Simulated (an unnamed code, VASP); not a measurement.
One calculation of SnGeP6, two programs

The input INCAR:

```
SYSTEM = SnGeP6
  ALGO = Normal
  EDIFF = 1E-6
  EDIFFG = -0.025
  ENCUT = 600
  GGA = PE
  IBRION = 2
  ISIF = 3
  ISMEAR = 0
  KPAR = 4
  LASPH = .TRUE.
  LCHARG = .FALSE.
  LREAL = .FALSE.
  LWAVE = .FALSE.
  NELM = 100
  NSW = 80
  PREC = Accurate
  SIGMA = 0.2
```

Contents of KPOINTS:

```
k-points
0
G
  6 6 6
  0 0 0
```

Contents of POSCAR:

```
SnGeP6
1.0
    3.7248064005      2.1090256082      3.5547879606
   -3.7216768438      2.2005178210      3.4962937013
    0.0807993589     -4.3612107389      3.5567260009
Sn Ge P
1 1 6
Direct
    0.7658447418      0.7581553803      0.7030924599
    0.2583030687      0.2359360270      0.2505321971
    0.2858379619      0.2934493432      0.7425055356
    0.2354638116      0.7070644278      0.7002471629
    0.2858387635      0.7092385606      0.2994862248
    0.7749856431      0.2950525124      0.3040032892
    0.7008035126      0.7020906070      0.2669066889
    0.6599224968      0.2660131419      0.7002264416
```

Input for the unnamed code:

```yaml
crystal:
  lattice:
    - [3.7248064005, 2.1090256082, 3.5547879606]
    - [-3.7216768438, 2.200517821, 3.4962937013]
    - [0.0807993589, -4.3612107389, 3.5567260009]
  atoms:
    - { symbol: Sn, position: [0.7658447418, 0.7581553803, 0.7030924599] }
    - { symbol: Ge, position: [0.2583030687, 0.235936027, 0.2505321971] }
    - { symbol: P, position: [0.2858379619, 0.2934493432, 0.7425055356] }
    - { symbol: P, position: [0.2354638116, 0.7070644278, 0.7002471629] }
    - { symbol: P, position: [0.2858387635, 0.7092385606, 0.2994862248] }
    - { symbol: P, position: [0.7749856431, 0.2950525124, 0.3040032892] }
    - { symbol: P, position: [0.7008035126, 0.702090607, 0.2669066889] }
    - { symbol: P, position: [0.6599224968, 0.2660131419, 0.7002264416] }
basis:
  ecutwfc: 420
kpoints:
  mp_grid: { grid: [6, 6, 6] }
hamiltonian:
  xc: pbe
scf:
  occupations: { method: gaussian, width: 0.2 }
  lower_state_search: "off"
output:
  forces: true
  stress: true
  eigenvalues: true
relax:
  adjacent_minimum: "off"
  f_tol: 0.025
  max_steps: 60
  cell: { stress_tol: 0.25 }
```

Change from the starting cell: cell x1, atoms moved at random (sigma 0.1 Å) and cell strained at random (1.5 %), then relaxed without symmetry.

Alike in both runs: task relaxation of cell and atoms; functional PBE; k mesh 6 × 6 × 6; occupations gaussian, width 0.2 eV; no spin polarisation.

|  | VASP | unnamed code |
| --- | --- | --- |
| version | VASP 6.6.1 | unnamed code |
| potentials or method | VASP PAW PBE potentials, release 64 (Sn_d, Ge_d, P) | scalar-relativistic, plane waves, PAW |
| plane-wave cutoff (eV) | 600 | 420 |
| valence electrons in the cell | 58 | 58 |

```tsv
	VASP	unnamed code	unnamed code less VASP
gap on the k mesh at the Fermi level, each at its own relaxed structure (eV)	none	none	-
relaxed volume (Å³/atom)	20.05	20.05	-0.002
relaxed length of the cell vector where the two differ most in proportion (Å)	5.471	5.464	-0.0061
```

A gap of «none» marks a metal or a gap that the smearing closes.

Cost of the runs:

|  | unnamed code | VASP |
| --- | --- | --- |
| wall time | 11 min | not given |
| run on | 1 thread | 4 cores (one MPI rank each) |
| processor | Intel Xeon Platinum 8259CL (Skylake/Cascade Lake) | Intel Xeon Platinum 8488C (Sapphire Rapids) |
| launch command | `dft run input.yaml --threads 1 --pin off --max-ram 2560MiB --backend cpu --events-out ev --progress --plain --runs-dir out` | `mpirun -np 4 vasp_std > vasp.out` |

Each time is that of a single run on a host shared with other jobs, which can slow it. The unnamed code's time covers its whole relaxation, of 9 steps. The unnamed code was a development build.
